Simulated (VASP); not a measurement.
# Au (Fm-3m) in VASP: single point with r2SCAN+D3(BJ)+U

Aim: the single point of Au with r2SCAN+D3(BJ)+U.

Program: VASP 6.6.1. These are calculated values, not measurements. Logs are shortened: lines on timing, memory, paths and dates and some standing lists are left out, and cuts for length are marked.

## (1) The cell of the first run

The structure is cubic, space group Fm-3m (No. 225). Conventional cell: a = 4.070 Å, b = 4.070 Å, c = 4.070 Å, α = 90.00°, β = 90.00°, γ = 90.00°. Within 3.8 Å of Au (site symmetry m-3m) lie 12 Au at 2.88 Å.

## (2) Single point, r2SCAN+D3(BJ)+U, non-collinear spin, zero start, spin-orbit coupling

File POSCAR:

```
Au
1.0
    0.0000000000      2.0350000000      2.0350000000
    2.0350000000      0.0000000000      2.0350000000
    2.0350000000      2.0350000000      0.0000000000
Au
1
Direct
    0.0000000000      0.0000000000      0.0000000000
```

File INCAR.step1:

```
  ALGO = Normal
  EDIFF = 1E-4
  ENCUT = 520
  GGA = PE
  GGA_COMPAT = F
  ISMEAR = 0
  LASPH = T
  LCHARG = F
  LDAU = T
  LDAUJ = 0
  LDAUL = 2
  LDAUTYPE = 2
  LDAUU = 7
  LMAXMIX = 4
  LREAL = F
  LSORBIT = T
  LWAVE = T
  MAGMOM = 0 0 0
  NBANDS = 22
  NELM = 150
  PREC = Accurate
  SIGMA = 0.05
```

File INCAR.step2:

```
  ALGO = Normal
  EDIFF = 1E-6
  ENCUT = 520
  GGA_COMPAT = F
  ISIF = 2
  ISMEAR = 0
  ISTART = 1
  IVDW = 12
  LASPH = T
  LCHARG = F
  LDAU = T
  LDAUJ = 0
  LDAUL = 2
  LDAUPRINT = 1
  LDAUTYPE = 2
  LDAUU = 7
  LMAXMIX = 4
  LMIXTAU = T
  LORBIT = 11
  LORBMOM = T
  LREAL = F
  LSORBIT = T
  LWAVE = F
  MAGMOM = 0 0 0
  METAGGA = R2SCAN
  NBANDS = 22
  NELM = 150
  PREC = Accurate
  SIGMA = 0.05
  VDW_A1 = 0.49484001
  VDW_A2 = 5.73083694
  VDW_S6 = 1.0
  VDW_S8 = 0.78981345
```

File KPOINTS:

```
k-points
0
Gamma
  8 8 8
```

Potentials or basis: VASP PAW PBE potentials, release 64 (Au).

Launch:

```
cat potpaw_PBE.64/Au/POTCAR > POTCAR
cp INCAR.step1 INCAR
mpirun -np 1 vasp_ncl > vasp.out
cp INCAR.step2 INCAR
mpirun -np 1 vasp_ncl > vasp.out
```

OUTCAR:

```text
EDIFF = 1E-6
   ENCUT = 520
   ISIF = 2
   ISMEAR = 0
   ISTART = 1
   IVDW = 12
   LASPH = T
   LORBIT = 11
   LREAL = F
   LSORBIT = T
   METAGGA = R2SCAN
   NELM = 150
   PREC = Accurate
 IVDW          = 12

 ion  position               nearest neighbor table
   1  0.000  0.000  0.000-

  LATTYP: Found a face centered cubic cell.
 ALAT       =     4.0700000000

  Lattice vectors:

 A1 = (   0.0000000000,   2.0350000000,   2.0350000000)
 A2 = (   2.0350000000,   0.0000000000,   2.0350000000)
 A3 = (   2.0350000000,   2.0350000000,   0.0000000000)

Analysis of symmetry for initial positions (statically):
=====================================================================
 Subroutine PRICEL returns:
 Original cell was already a primitive cell.

 Routine SETGRP: Setting up the symmetry group for a
 face centered cubic supercell.

 Subroutine GETGRP returns: Found 48 space group operations
 (whereof 48 operations were pure point group operations)
 out of a pool of 48 trial point group operations.

The static configuration has the point symmetry O_h .

Analysis of symmetry for dynamics (positions and initial velocities):
=====================================================================
 Subroutine PRICEL returns:
 Original cell was already a primitive cell.

 Routine SETGRP: Setting up the symmetry group for a
 face centered cubic supercell.

 Subroutine GETGRP returns: Found 48 space group operations
 (whereof 48 operations were pure point group operations)
 out of a pool of 48 trial point group operations.

The dynamic configuration has the point symmetry O_h .

Analysis of structural, dynamic, and magnetic symmetry:
=====================================================================
 Subroutine PRICEL returns:
 Original cell was already a primitive cell.

 Routine SETGRP: Setting up the symmetry group for a
 face centered cubic supercell.

 Subroutine GETGRP returns: Found 48 space group operations
 (whereof 48 operations were pure point group operations)
 out of a pool of 48 trial point group operations.

The overall configuration has the point symmetry O_h .

 Subroutine INISYM returns: Found 48 space group operations
 (whereof 48 operations are pure point group operations),
 and found     1 'primitive' translations

----------------------------------------------------------------------------------------

                                     Primitive cell

  volume of cell :      16.8548

  direct lattice vectors                    reciprocal lattice vectors
     0.000000000  2.035000000  2.035000000    -0.245700246  0.245700246  0.245700246
     2.035000000  0.000000000  2.035000000     0.245700246 -0.245700246  0.245700246
     2.035000000  2.035000000  0.000000000     0.245700246  0.245700246 -0.245700246

  length of vectors
     2.877924599  2.877924599  2.877924599     0.425565309  0.425565309  0.425565309

  position of ions in fractional coordinates (direct lattice)
     0.000000000  0.000000000  0.000000000

  ion indices of the primitive-cell ions
   primitive index   ion index
                 1           1

----------------------------------------------------------------------------------------

 KPOINTS: k-points

Automatic generation of k-mesh.
[... 122 lines left out ...]
  0.0000  0.0000 -0.0000 -0.0000  0.9263     -0.0076 -0.0000  0.0000  0.0000 -0.0000
[... 19 lines left out ...]
  0.9161 -0.0000  0.0000  0.0000 -0.0000     -0.0000 -0.0000  0.0000  0.0000 -0.0076
 -0.0000  0.9161  0.0000  0.0000  0.0000      0.0000 -0.0000 -0.0000 -0.0053 -0.0000
  0.0000  0.0000  0.9263 -0.0000 -0.0000     -0.0000  0.0000 -0.0000 -0.0000  0.0000
  0.0000  0.0000 -0.0000  0.9161 -0.0000     -0.0000  0.0053  0.0000 -0.0000  0.0000
 -0.0000  0.0000 -0.0000 -0.0000  0.9263      0.0076  0.0000 -0.0000 -0.0000 -0.0000

 occupancies and eigenvectors

  o =  0.9055  v =  0.0027 -0.5773 -0.0000 -0.0010 -0.0000  0.5773  0.0027 -0.0000 -0.0000  0.0000      0.0000 -0.0010 -0.0000  0.5773  0.0000  0.0010 -0.0000 -0.0000  0.0027  0.0000
  o =  0.9055  v =  0.5773  0.0027  0.0000  0.0000 -0.0000 -0.0027  0.5773  0.0000 -0.0000  0.0000      0.0000  0.0000  0.0000 -0.0027 -0.0000 -0.0000 -0.0000 -0.0000  0.5773 -0.0000
  o =  0.9143  v = -0.1073 -0.4055  0.0249  0.0308  0.0000 -0.5962  0.1219 -0.0537 -0.0229 -0.1512      0.0000  0.1294  0.0744  0.1907  0.1013  0.1602 -0.0229 -0.1171 -0.0146 -0.5629
  o =  0.9143  v =  0.5819 -0.0707 -0.1316  0.0414 -0.0000 -0.1249 -0.4680  0.0190  0.1207 -0.0453      0.0000  0.0066 -0.1930  0.0542 -0.5493  0.0480  0.1207 -0.0090 -0.1139 -0.1179
  o =  0.9143  v =  0.2562  0.0158  0.2825 -0.1899 -0.0000  0.0296  0.2825 -0.1719 -0.2592  0.0609      0.0000  0.1254  0.4476 -0.0138 -0.2419 -0.0645 -0.2592  0.0011 -0.5387  0.0280
  o =  0.9143  v =  0.0495 -0.1291  0.1384  0.5629 -0.0000  0.0227  0.0786  0.5501 -0.1270 -0.1100      0.0000 -0.4464  0.1127 -0.1519 -0.0467  0.1165 -0.1270 -0.1531 -0.1281  0.0215
  o =  0.9334  v = -0.0677  0.1465 -0.5758  0.0614 -0.0000  0.0245 -0.2148 -0.0510 -0.3138  0.1068      0.0000  0.0058  0.4562  0.1220 -0.1075  0.0672 -0.3138 -0.2463  0.2824 -0.0390
  o =  0.9334  v = -0.0000  0.3116  0.1526  0.1878 -0.0000 -0.0898  0.1013 -0.3481  0.0832 -0.0062      0.0000 -0.1917 -0.1858  0.4014 -0.0000 -0.0039  0.0832 -0.6542 -0.1013  0.1427
  o =  0.9334  v =  0.1739 -0.1286  0.0879  0.1383  0.0000 -0.2376 -0.1332  0.1033  0.0479  0.6185      0.0000  0.2509  0.0848  0.1090  0.2764  0.3892  0.0479  0.0180 -0.0407  0.3775
  o =  0.9334  v =  0.4622  0.0698 -0.1174 -0.0431  0.0000  0.0930 -0.2501 -0.0463 -0.0640 -0.2171      0.0000 -0.0936  0.0349 -0.0232  0.7344 -0.1366 -0.0640 -0.0428 -0.2121 -0.1478

 number of electron      10.9999999 magnetization       0.0000000      0.0000000      0.0000000

 Free energy of the ion-electron system (eV)
  ---------------------------------------------------
  ext. energy  EPLUGINS =         0.00000000
  ---------------------------------------------------
  free energy    TOTEN  =       -47.69994276 eV

  energy without entropy =      -47.69912749  energy(sigma->0) =      -47.69953512

 E-fermi :   8.4524     XC(G=0): -13.4424

 val. band max:        8.3981330528   @ k =   0.5000   0.2500   0.1250
 cond. band min:       8.7365186949   @ k =   0.5000   0.0000   0.0000
 fundamental gap:      0.3383856421
 Fermi energy:         8.4523724118

 k-point     1 :       0.0000    0.0000    0.0000
  band No.  band energies     occupation
      1      -0.4874      1.00000
      2      -0.4874      1.00000
      3       1.4840      1.00000
      4       1.4840      1.00000
      5       1.4840      1.00000
      6       1.4840      1.00000
[... 589 lines left out ...]
     21      33.3498      0.00000
     22      33.3498      0.00000

 [... further k-points ...]

------------------------ aborting loop because EDIFF is reached ----------------------------------------

 Edisp (eV)   -0.31894

 E8    (eV) :    -0.1138

  FORCE on cell =-STRESS in cart. coord.  units (eV):
  Direction    XX          YY          ZZ          XY          YZ          ZX
  --------------------------------------------------------------------------------------
  -------------------------------------------------------------------------------------
  Total      -0.03240    -0.03240    -0.03240    -0.00000     0.00000    -0.00000
  in kB      -3.08029    -3.08029    -3.08029    -0.00000     0.00000    -0.00000
  external pressure =       -3.08 kB  Pullay stress =        0.00 kB

 VOLUME and BASIS-vectors are now :
 -----------------------------------------------------------------------------
  energy-cutoff  :      520.00
  volume of cell :       16.85
      direct lattice vectors                 reciprocal lattice vectors
     0.000000000  2.035000000  2.035000000    -0.245700246  0.245700246  0.245700246
     2.035000000  0.000000000  2.035000000     0.245700246 -0.245700246  0.245700246
     2.035000000  2.035000000  0.000000000     0.245700246  0.245700246 -0.245700246

 POSITION                                       TOTAL-FORCE (eV/Angst)
 -----------------------------------------------------------------------------------
      0.00000      0.00000      0.00000        -0.000000      0.000000      0.000000
 -----------------------------------------------------------------------------------
    total drift:                               -0.000000      0.000000     -0.000000

  FREE ENERGIE OF THE ION-ELECTRON SYSTEM (eV)
  ---------------------------------------------------
  free  energy   TOTEN  =       -48.0188797413 eV

  energy  without entropy=      -48.0180644646  energy(sigma->0) =      -48.01847210

 orbital moment (x)

 # of ion     p       d       tot
 ----------------------------------------
  1         0.000   0.000   0.000
 ----------------------------------------
            0.000   0.000   0.000

 orbital moment (y)

 # of ion     p       d       tot
 ----------------------------------------
  1         0.000  -0.000  -0.000
 ----------------------------------------
            0.000  -0.000  -0.000

 orbital moment (z)

 # of ion     p       d       tot
 ----------------------------------------
  1         0.000   0.000   0.000
 ----------------------------------------
            0.000   0.000   0.000

 Spin-Orbit-Coupling matrix elements

 Ion:    1  E_soc:     -0.4609457
 l=   1
     0.0000000    -0.0180600    -0.0180600
    -0.0180600     0.0000000    -0.0180600
    -0.0180600    -0.0180600     0.0000000
 l=   2
     0.0000000    -0.0126775     0.0000000    -0.0126775    -0.0460867
    -0.0126775     0.0000000    -0.0345650    -0.0126775    -0.0115217
     0.0000000    -0.0345650     0.0000000    -0.0345650     0.0000000
    -0.0126775    -0.0126775    -0.0345650     0.0000000    -0.0115217
    -0.0460867    -0.0115217     0.0000000    -0.0115217     0.0000000
 l=   3
     0.0000000     0.0000000     0.0000000     0.0000000     0.0000000     0.0000000     0.0000000
     0.0000000     0.0000000     0.0000000     0.0000000     0.0000000     0.0000000     0.0000000
     0.0000000     0.0000000     0.0000000     0.0000000     0.0000000     0.0000000     0.0000000
     0.0000000     0.0000000     0.0000000     0.0000000     0.0000000     0.0000000     0.0000000
     0.0000000     0.0000000     0.0000000     0.0000000     0.0000000     0.0000000     0.0000000
     0.0000000     0.0000000     0.0000000     0.0000000     0.0000000     0.0000000     0.0000000
     0.0000000     0.0000000     0.0000000     0.0000000     0.0000000     0.0000000     0.0000000

 total charge

# of ion       s       p       d       tot
------------------------------------------
    1        0.518   0.283   9.151   9.952

 magnetization (x)

# of ion       s       p       d       tot
------------------------------------------
    1       -0.000   0.000  -0.000  -0.000

 magnetization (y)

# of ion       s       p       d       tot
------------------------------------------
    1       -0.000   0.000  -0.000  -0.000

 magnetization (z)

# of ion       s       p       d       tot
------------------------------------------
    1        0.000   0.000   0.000   0.000
```

Run time: 1.8 min. Hardware: 1 thread of Intel Xeon Platinum 8259CL at 2.50GHz (Skylake/Cascade Lake), shared host; peak memory 0.23 GiB.

Results:

```yaml
Free_energy: -48.0189 eV
Pressure: -0.3 GPa
Net_moment: 0.00 μB per cell
Valence_electrons_inside_the_program's_atomic_spheres: Au 9.95
Dispersion_energy_per_atom: -0.319 eV
```

Moments on the atoms (μB; x, y, z):
```
Au  0.00 0.00 0.00
```

Caveat: the PAW data sets were made with another functional, which shifts forces and pressure a little; the U is typed as a test and isn't derived for this compound. The state reached can hang on the start; a lower one may exist.
